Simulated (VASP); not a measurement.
## Ga: single point with PBEsol

Crystal: Ga.

```xyz
2
Lattice="1.3830 -4.0265 0.0000 1.3830 4.0265 0.0000 -0.1174 0.0000 3.3299" Properties=species:S:1:pos:R:3 pbc="T T T"
Ga    1.2949    2.9716    2.4974
Ga    1.3536   -2.9716    0.8325
```

```json
{
  "Program": "VASP 6.6.1",
  "Task": "single point",
  "Functional": "PBEsol",
  "Potentials or basis": "VASP PAW PBE potentials, release 64 (Ga_d)",
  "Cutoff": "520 eV",
  "k mesh": "8 × 8 × 6",
  "Occupations": "fermi-dirac, width 0.05 eV",
  "Spin": "non-collinear spin, zero start, spin-orbit coupling",
  "Starting moments": "[[0.0, 0.0, 0.0], [0.0, 0.0, 0.0]] μB",
  "Dipole correction": "no",
  "Further INCAR settings": "ALGO = Normal; EDIFF = 1e-06; NBANDS = 38"
}
```

The pressure is -1.6 GPa and the largest force is 0.207 eV/Å. The net moment is 0.00 μB per cell and the valence electrons inside the program's atomic spheres are Ga 11.57.

Forces on the atoms (eV/Å):
```
Ga   0.000 -0.207  0.000
Ga   0.000  0.207  0.000
```

Stress tensor (GPa, compression positive):
```
-3.46  0.00 -0.45
 0.00 -0.71  0.00
-0.45  0.00 -0.51
```

Moments on the atoms (μB; x, y, z):
```
Ga  0.00 0.00 0.00
Ga  0.00 0.00 0.00
```

Wall time 5.3 min on 1 thread of Intel Xeon 8259CL, on a shared host, peak memory 0.42 GiB.

Caveat: the PAW data sets were made with another functional, which shifts forces and pressure a little.
